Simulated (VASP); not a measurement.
# Cs (Pm-3m) in VASP: a series of runs

The runs below take Cs through single point, with PBE.

All numbers are computed with VASP 6.6.1; they aren't measurements. Logs are shortened: lines on timing, memory, paths and dates and some standing lists are left out, and cuts for length are marked.

## 1. The cell of the first run

It takes space group Pm-3m (No. 221, cubic). The conventional cell has a = 5.021 Å, b = 5.021 Å, c = 5.021 Å, α = 90.00°, β = 90.00°, γ = 90.00°.

This isn't the form of Cs at room conditions, which is bcc.

## 2. Single point, PBE

INCAR reads:

```
SYSTEM = Cs
PREC     = Accurate       ! precision mode
ENCUT    = 520            ! plane-wave cutoff, eV
EDIFF    = 1E-7           ! SCF threshold, eV
ISMEAR   = -1             ! smearing method
SIGMA    = 0.05           ! smearing width, eV
LREAL    = .FALSE.        ! projectors in reciprocal space
LASPH    = .TRUE.         ! aspherical terms in the spheres
NELM     = 80             ! most SCF steps
ALGO     = Normal         ! electronic algorithm
ISIF     = 2              ! what is computed and relaxed
LWAVE    = .FALSE.        ! write WAVECAR
LCHARG   = .FALSE.        ! write CHGCAR
GGA      = PE             ! functional
NBANDS   = 10             ! bands
```

KPOINTS reads:

```
regular mesh
0
G
  3 3 3
  0 0 0
```

POSCAR reads:

```
Cs
1.0
    5.0212038749      0.0000000000      0.0000000000
    0.0000000000      5.0212038749      0.0000000000
    0.0000000000      0.0000000000      5.0212038749
Cs
1
Direct
    0.0000000000      0.0000000000      0.0000000000
```

Potentials or basis: VASP PAW PBE potentials, release 64 (Cs_sv).

On the command line:

```sh
cat potpaw_PBE.64/Cs_sv/POTCAR > POTCAR
mpirun -np 1 vasp_std > vasp.out
```

OUTCAR:

```text
SYSTEM = Cs
   PREC = Accurate
   ENCUT = 520
   EDIFF = 1E-7
   ISMEAR = -1
   LREAL = .FALSE.
   LASPH = .TRUE.
   NELM = 80
   ISIF = 2
   GGA = PE

 ion  position               nearest neighbor table
   1  0.000  0.000  0.000-

  LATTYP: Found a simple cubic cell.
 ALAT       =     5.0212038749

  Lattice vectors:

 A1 = (   5.0212038749,   0.0000000000,   0.0000000000)
 A2 = (   0.0000000000,   5.0212038749,   0.0000000000)
 A3 = (   0.0000000000,   0.0000000000,   5.0212038749)

Analysis of symmetry for initial positions (statically):
=====================================================================
 Subroutine PRICEL returns:
 Original cell was already a primitive cell.

 Routine SETGRP: Setting up the symmetry group for a
 simple cubic supercell.

 Subroutine GETGRP returns: Found 48 space group operations
 (whereof 48 operations were pure point group operations)
 out of a pool of 48 trial point group operations.

The static configuration has the point symmetry O_h .

Analysis of symmetry for dynamics (positions and initial velocities):
=====================================================================
 Subroutine PRICEL returns:
 Original cell was already a primitive cell.

 Routine SETGRP: Setting up the symmetry group for a
 simple cubic supercell.

 Subroutine GETGRP returns: Found 48 space group operations
 (whereof 48 operations were pure point group operations)
 out of a pool of 48 trial point group operations.

The dynamic configuration has the point symmetry O_h .

 Subroutine INISYM returns: Found 48 space group operations
 (whereof 48 operations are pure point group operations),
 and found     1 'primitive' translations

----------------------------------------------------------------------------------------

                                     Primitive cell

  volume of cell :     126.5970

  direct lattice vectors                    reciprocal lattice vectors
     5.021203875  0.000000000  0.000000000     0.199155427  0.000000000  0.000000000
     0.000000000  5.021203875  0.000000000     0.000000000  0.199155427  0.000000000
     0.000000000  0.000000000  5.021203875     0.000000000  0.000000000  0.199155427

  length of vectors
[... 54 lines left out ...]
   LNONCOLLINEAR =      F non collinear calculations
   LSORBIT =      F    spin-orbit coupling
   LASPH  =      T    aspherical Exc in radial PAW
   ENCUT  =  520.0 eV  38.22 Ry    6.18 a.u.   9.34  9.34  9.34*2*pi/ulx,y,z
   NELM   =     80;   NELMIN=  2; NELMDL= -5     # of ELM steps
   EDIFF  = 0.1E-06   stopping-criterion for ELM
   LREAL  =      F    real-space projection
   EDIFFG = 0.1E-05   stopping-criterion for IOM
   NSW    =      0    number of steps for IOM
   IBRION =     -1    ionic relax: 0-MD 1-quasi-New 2-CG
   NFREE  =      0    steps in history (QN), initial steepest desc. (CG)
   ISIF   =      2    stress and relaxation
   ISYM   =      2    0-nonsym 1-usesym 2-fastsym
   POTIM  = 0.5000    time-step for ionic-motion
   TEBEG  =    0.0;   TEEND  =   0.0 temperature during run
   PSTRESS=    0.0 pullay stress
   NELECT =       9.0000    total number of electrons
   NUPDOWN=      -1.0000    fix difference up-down
   EMIN   =  10.00;   EMAX   =-10.00  energy-range for DOS
   EFERMI =   0.00;   METHOD = LEGACY
   ISMEAR =    -1;   SIGMA  =   0.05  broadening in eV -4-tet -1-fermi 0-gaus
   EFERMI_NEDOS =   21; number of points for ismear=-14 and -15
   IALGO  =     38    algorithm
   IMIX   =      4    mixing-type and parameters
     AMIX     =   0.40;   BMIX     =  1.00
     AMIX_MAG =   1.60;   BMIX_MAG =  1.00
  volume/ion in A,a.u.               =     126.60       854.32
  Fermi-wavevector in a.u.,A,eV,Ry     =   0.678184  1.281583  6.257784  0.459934
  Thomas-Fermi vector in A             =   1.756013
   LORBIT       =      0    0 simple, 1 ext, 2 COOP (PROOUT), +10 PAW based schemes
   GGA     = PE    functional components
[... 5 lines left out ...]
 non-spin polarized calculation
  energy-cutoff  :      520.00
  volume of cell :      126.60
 maximum number of plane-waves:      3431
 NGX is ok and might be reduce to    40
   NGX = 19   NGY = 19   NGZ = 19

 number of electron       8.9999999 magnetization

 Free energy of the ion-electron system (eV)
  ---------------------------------------------------
  ext. energy  EPLUGINS =         0.00000000
  ---------------------------------------------------
  free energy    TOTEN  =        -0.73313088 eV

  energy without entropy =       -0.70246666  energy(sigma->0) =       -0.71779877

 E-fermi :   0.1735     XC(G=0):  -5.1612

 val. band max:        0.1651605343   @ k =   0.3333   0.3333   0.0000
 cond. band min:       0.6860859683   @ k =   0.3333   0.3333   0.3333
 fundamental gap:      0.5209254339
 Fermi energy:         0.1735085676

 k-point     1 :       0.0000    0.0000    0.0000
  band No.  band energies     occupation
      1     -23.8120      2.00000
      2     -10.5440      2.00000
      3     -10.5440      2.00000
      4     -10.5440      2.00000
      5      -1.3326      2.00000
      6       1.6040      0.00000
      7       1.6040      0.00000
      8       4.4661      0.00000
      9       4.4661      0.00000
     10       4.4661      0.00000
[... 27 lines left out ...]
 k-point     4 :       0.3333    0.3333    0.3333
  band No.  band energies     occupation
      1     -23.7979      2.00000
      2     -10.6391      2.00000
      3     -10.6350      2.00000
      4     -10.6350      2.00000
      5       0.6861      0.00007
      6       1.7417      0.00000
      7       1.7417      0.00000
      8       2.6097      0.00000
      9       3.1885      0.00000
     10       3.1885      0.00000

------------------------ aborting loop because EDIFF is reached ----------------------------------------

  FORCE on cell =-STRESS in cart. coord.  units (eV):
  Direction    XX          YY          ZZ          XY          YZ          ZX
  --------------------------------------------------------------------------------------
  -------------------------------------------------------------------------------------
  Total       -0.0213623     -0.0213623     -0.0213623     -0.0000000      0.0000000     -0.0000000
  in kB       -0.2703549     -0.2703549     -0.2703549     -0.0000000      0.0000000     -0.0000000
  external PRESSURE =      -0.2703549 kB  Pullay stress =       0.0000000 kB

 VOLUME and BASIS-vectors are now :
 -----------------------------------------------------------------------------
  energy-cutoff  :      520.00
  volume of cell :      126.60
      direct lattice vectors                 reciprocal lattice vectors
     5.021203875  0.000000000  0.000000000     0.199155427  0.000000000  0.000000000
     0.000000000  5.021203875  0.000000000     0.000000000  0.199155427  0.000000000
     0.000000000  0.000000000  5.021203875     0.000000000  0.000000000  0.199155427

 POSITION                                       TOTAL-FORCE (eV/Angst)
 -----------------------------------------------------------------------------------
      0.00000      0.00000      0.00000         0.000000      0.000000      0.000000
 -----------------------------------------------------------------------------------
    total drift:                               -0.000000     -0.000000     -0.000000

  FREE ENERGIE OF THE ION-ELECTRON SYSTEM (eV)
  ---------------------------------------------------
  free  energy   TOTEN  =        -0.7331308761 eV

  energy  without entropy=       -0.7024666624  energy(sigma->0) =       -0.71779877
```

Wall time 7.5 s (1 thread of Intel Xeon 8259CL, shared host); peak memory 0.22 GiB.

What came out:

- Free energy: -0.7331 eV
- Pressure: 0.0 GPa
- Band gap on the k mesh: zero (an odd number of electrons rules out a gap without spin polarisation)

Caveat: the k points lie up to 0.42 Å⁻¹ apart, too coarse for converged energies and pressures of a metal; spin-orbit coupling is left out, which moves the levels of the heavy elements.

## 3. Single point, PBE, collinear spin

INCAR reads:

```
PREC = Accurate
ENCUT = 520
EDIFF = 1E-6
ISMEAR = 1
SIGMA = 0.15
LREAL = F
LASPH = T
NELM = 150
ALGO = Normal
ISIF = 2
LWAVE = F
LCHARG = T
ISPIN = 2
MAGMOM = 0.18
LORBIT = 11
GGA = PE
LELF = T
LVHAR = T
NBANDS = 14
```

KPOINTS reads:

```
Automatic mesh
0
Gamma
  3 3 3
```

POSCAR is that of step 2.

Potentials or basis: VASP PAW PBE potentials, release 64 (Cs_sv).

On the command line:

```sh
cat potpaw_PBE.64/Cs_sv/POTCAR > POTCAR
mpirun -np 1 vasp_std > vasp.out
```

Wall time 24 s (1 thread of Intel Xeon 8259CL, shared host); peak memory 0.27 GiB.

The run converged. Its results:

```
Free energy                                           : -0.7420 eV
Pressure                                              : -0.1 GPa
Net moment                                            : 0.40 μB per cell
Site moments                                          : Cs +0.02 μB
Valence electrons inside the program's atomic spheres : Cs 6.54
```

Levels at points of the mesh, in eV from the Fermi level:
Spin up:
```tsv
k point	band 3	band 4	band 5	band 6	band 7	band 8
(0.00, 0.00, 0.00)	-10.84	-10.84	-1.77	1.26	1.26	4.17
```
Spin down:
```tsv
k point	band 1	band 2	band 3	band 4	band 5	band 6	band 7	band 8
(0.00, 0.00, 0.00)	-24.08	-10.81	-10.81	-10.81	-1.42	1.38	1.38	4.19
```

Caveat: the k points lie up to 0.42 Å⁻¹ apart; spin-orbit coupling is left out, which moves the levels of the heavy elements.
